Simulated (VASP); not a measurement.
A run of VASP 6.6.1:

Contents of INCAR:

```
ALGO = Normal
EDIFF = 1E-8
ENCUT = 400
GGA_COMPAT = False
ISIF = 2
ISMEAR = -1
LASPH = True
LCHARG = False
LEFG = True
LREAL = False
LWAVE = False
NBANDS = 12
NELM = 120
PREC = Accurate
SIGMA = 0.05
```

KPOINTS

```
k-points
0
Gamma
  13 13 13
```

Contents of POSCAR:

```
Tl
1.0
   -1.9021800000      1.9021800000      1.9410000000
    1.9021800000     -1.9021800000      1.9410000000
    1.9021800000      1.9021800000     -1.9410000000
Tl
1
Direct
    0.0000000000      0.0000000000      0.0000000000
```

Potentials or basis: VASP PAW LDA potentials, release 64 (Tl_d).

Launch:

```sh
$ cat potpaw_LDA.64/Tl_d/POTCAR > POTCAR
$ mpirun -np 1 vasp_std > vasp.out
```

Hardware: 1 thread of Intel(R) Xeon(R) Processor (Emerald Rapids), with other jobs on the host.

Task: How long does it take, and how much memory?

Result: It took 18 s on 1 thread of Intel(R) Xeon(R) Processor (Emerald Rapids), with other jobs on the host, peak memory 0.16 GiB. Counts: scf iterations 11, k points 196.
